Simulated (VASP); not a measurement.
Write the native input for VASP 6.6.1 that does the following.

```yaml
Task: single point
Functional: PBEsol
Potentials_or_basis: VASP PAW PBE potentials, release 64 (Si, Ge_d, O)
Cutoff: 600 eV
k_mesh: 1 × 1 × 1, shifted
Occupations: fermi-dirac, width 0.05 eV
Spin: no spin polarisation
Dipole_correction: no
Further_INCAR_settings: LREAL = Auto; ALGO = Normal; EDIFF = 1e-06; NBANDS = 239; ISYM = 0
```

The structure of Si23GeO48 lies in POSCAR:

```
Si23GeO48
1.0
    8.4089605898      0.0000000000      0.0000000000
    0.0000000000      8.4089383509      0.0000000000
    0.0000000000      0.0000000000      8.0616587032
Si Ge O
23 1 48
Direct
    0.0000370000      0.0002350000      0.9997420000
    0.0000350000      0.0002350000      0.3333710000
    0.0000330000      0.0002360000      0.6669990000
    0.0000350000      0.5002340000      0.9996510000
    0.0000350000      0.5002340000      0.3333710000
    0.0000340000      0.5002330000      0.6670900000
    0.5000290000      0.0002290000      0.9973850000
    0.5000410000      0.0002400000      0.6693570000
    0.5000350000      0.5002360000      0.9997430000
    0.5000340000      0.5002350000      0.3333710000
    0.5000350000      0.5002340000      0.6669990000
    0.2488420000      0.2514250000      0.1656470000
    0.2488450000      0.2514270000      0.5010940000
    0.2491980000      0.2510720000      0.8333700000
    0.2481570000      0.7483580000      0.1658660000
    0.2481570000      0.7483580000      0.5008770000
    0.2501990000      0.7504000000      0.8333680000
    0.7519110000      0.2521110000      0.1658650000
    0.7519110000      0.2521120000      0.5008750000
    0.7498700000      0.2500700000      0.8333730000
    0.7512250000      0.7490420000      0.1656470000
    0.7512280000      0.7490450000      0.5010940000
    0.7508730000      0.7493970000      0.8333710000
    0.5000340000      0.0002330000      0.3333700000
    0.1516080000      0.1544800000      0.9991920000
    0.1542040000      0.1528660000      0.3333660000
    0.1516220000      0.1544740000      0.6675310000
    0.1525680000      0.6527670000      0.9995170000
    0.1511790000      0.6513790000      0.3333640000
    0.1525680000      0.6527660000      0.6672020000
    0.6539190000      0.1541170000      0.9999250000
    0.6582690000      0.1584670000      0.3333550000
    0.6539170000      0.1541150000      0.6668210000
    0.6542810000      0.6518060000      0.9991920000
    0.6526670000      0.6544030000      0.3333660000
    0.6542760000      0.6518200000      0.6675320000
    0.3457940000      0.3486500000      0.9992090000
    0.3474030000      0.3460660000      0.3333750000
    0.3457880000      0.3486640000      0.6675490000
    0.3461520000      0.8463540000      0.9999200000
    0.3418000000      0.8420020000      0.3333860000
    0.3461500000      0.8463530000      0.6668160000
    0.8475010000      0.3477020000      0.9995400000
    0.8488890000      0.3490910000      0.3333780000
    0.8475010000      0.3477020000      0.6672240000
    0.8484480000      0.8459960000      0.9992100000
    0.8458650000      0.8476040000      0.3333760000
    0.8484620000      0.8459900000      0.6675500000
    0.0968350000      0.4034390000      0.1664410000
    0.0968290000      0.4034330000      0.5003000000
    0.0965840000      0.4036830000      0.8333710000
    0.0963370000      0.9029470000      0.1665000000
    0.0963260000      0.9029510000      0.5002410000
    0.0974110000      0.9037170000      0.8333730000
    0.5973170000      0.4039420000      0.1665000000
    0.5973210000      0.4039310000      0.5002420000
    0.5965510000      0.4028570000      0.8333680000
    0.5997730000      0.9004580000      0.1578330000
    0.5998110000      0.9004950000      0.5089080000
    0.5971010000      0.9031670000      0.8333710000
    0.4002590000      0.0999750000      0.1578330000
    0.4002970000      0.1000130000      0.5089080000
    0.4029680000      0.0973020000      0.8333710000
    0.4027480000      0.5965370000      0.1665000000
    0.4027520000      0.5965280000      0.5002410000
    0.4035180000      0.5976120000      0.8333730000
    0.9037440000      0.0975190000      0.1665000000
    0.9037330000      0.0975230000      0.5002410000
    0.9026590000      0.0967530000      0.8333680000
    0.9032400000      0.5970360000      0.1664410000
    0.9032340000      0.5970300000      0.5003010000
    0.9034850000      0.5967860000      0.8333710000
```

One way to write it, as run:

INCAR

```
PREC = Accurate ; ENCUT = 600
EDIFF = 1E-6 ; ISMEAR = -1
SIGMA = 0.05 ; LREAL = Auto
LASPH = T ; NELM = 120
ALGO = Normal ; ISIF = 2
LWAVE = F ; LCHARG = T
GGA = PS ; LELF = T
LVHAR = T ; NBANDS = 239
ISYM = 0 ; GGA_COMPAT = F
```

KPOINTS

```
Automatic mesh
0
Gamma
  1 1 1
  0.25 0.25 0.25
```

Potentials or basis: VASP PAW PBE potentials, release 64 (Si, Ge_d, O).

The run is started by

```console
$ cat potpaw_PBE.64/Si/POTCAR potpaw_PBE.64/Ge_d/POTCAR potpaw_PBE.64/O/POTCAR > POTCAR
$ mpirun -np 1 vasp_std > vasp.out
```

It gave:

```yaml
Pressure: 0.3 GPa
Largest_force: 0.055 eV/Å
Band_gap_on_the_k_mesh: 5.58 eV
```

Caveat: the PAW data sets were made with another functional, which shifts forces and pressure a little; a shifted mesh leaves out Γ, where band edges can lie.

Run time: 29 min on 1 thread of Intel Xeon 8259CL (shared host), peak memory 0.9 GiB.
